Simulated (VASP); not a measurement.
Runs of VASP 6.6.1 on GaP. Symmetry: Fm-3m, No. 225, cubic system. Conventional cell: a = 5.117 Å, b = 5.117 Å, c = 5.117 Å, α = 90.00°, β = 90.00°, γ = 90.00°. Within 3.4 Å of Ga (site symmetry m-3m) lie 6 P at 2.56 Å. Within 3.4 Å of P (site symmetry m-3m) lie 6 Ga at 2.56 Å. 

| level | spin | k mesh | cutoff (eV) | gap on the mesh (eV) | pressure (GPa) |
| --- | --- | --- | --- | --- | --- |
| PBE | off | 10 × 10 × 10 | 500 | none | 2.3 |
| r2SCAN | off | 8 × 8 × 8 | 550 | none | -0.2 |
| PBEsol | off | 4 × 4 × 4 | 500 | none | (a) |
| PBE | non-collinear, zero start, SOC | 6 × 6 × 6 | 500 | - | 2.3 |

Alike in all rows: task single point; potentials or basis VASP PAW PBE potentials, release 64 (Ga_d, P); cell as given; smearing fermi-dirac 0.02 eV.

Problem. Fill in the values left out.

Solution. (a) -0.4.

Caveats: some runs use coarse meshes; the structure was generated, so it needn't be the stable form of GaP; the PAW data sets were made with another functional, which shifts forces and pressure a little (at least some runs).

A k mesh can miss the band edges, and rows without SOC leave out spin-orbit coupling on Ga.

A gap of «none» marks levels without a gap at the run's occupations.

Wall-clock times with 2 atoms in the input: PBEsol single point, 7.5 s; PBE single point, 31 s; PBE single point with spin-orbit coupling, 41 s; r2SCAN single point, 65 s. They ran on one MPI rank of Intel Xeon Platinum 8259CL (Skylake/Cascade Lake). Launch command of the longest: `mpirun -np 1 vasp_std > vasp.out`. This isn't a like-for-like benchmark. The hosts were shared with other jobs.
